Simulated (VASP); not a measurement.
Wanted: the native input for a VASP 6.6.1 run.

```yaml
Task: single point
Functional: PBE
Potentials_or_basis: VASP PAW PBE potentials, release 64 (Zr_sv, O)
Cutoff: 520 eV
k_mesh: 12 × 12 × 12
Occupations: gaussian, width 0.1 eV
Spin: no spin polarisation
Dipole_correction: no
Further_INCAR_settings: ALGO = Normal; EDIFF = 1e-06; NBANDS = 36
```

The structure of ZrO lies in POSCAR:

```
ZrO
1.0
    5.3135773097      0.0000000000      0.0000000000
   -2.6567886548      4.6016929352      0.0000000000
    0.0000000000      0.0000000000      3.1958647316
Zr O
3 3
Direct
    0.6666666667      0.3333333333      0.5000000000
    0.3333333333      0.6666666667      0.5000000000
    0.0000000000      0.0000000000      0.0000000000
    0.5950432530      0.5950432530      0.0000000000
    0.4049567470      0.0000000000      0.0000000000
    0.0000000000      0.4049567470      0.0000000000
```

One way to write it, as run:

INCAR

```
SYSTEM = ZrO
PREC = Accurate
ENCUT = 520
EDIFF = 1E-6
ISMEAR = 0
SIGMA = 0.1
LREAL = .False.
LASPH = .True.
NELM = 60
ALGO = Normal
ISIF = 2
LWAVE = .False.
LCHARG = .True.
GGA = PE
LELF = .True.
LVHAR = .True.
NBANDS = 36
```

KPOINTS

```
regular mesh
0
Gamma
  12 12 12
  0 0 0
```

Potentials or basis: VASP PAW PBE potentials, release 64 (Zr_sv, O).

Command:

```sh
$ cat potpaw_PBE.64/Zr_sv/POTCAR potpaw_PBE.64/O/POTCAR > POTCAR
$ mpirun -np 1 vasp_std > vasp.out
```

Results of the run:

```
Pressure               : 0.3 GPa
Largest force          : 0.013 eV/Å
Band gap on the k mesh : zero (bands 27 and 28 overlap by 0.61 eV)
```

It took 9.5 min on 1 thread of AMD EPYC 7R13, on a shared host, peak memory 0.36 GiB.
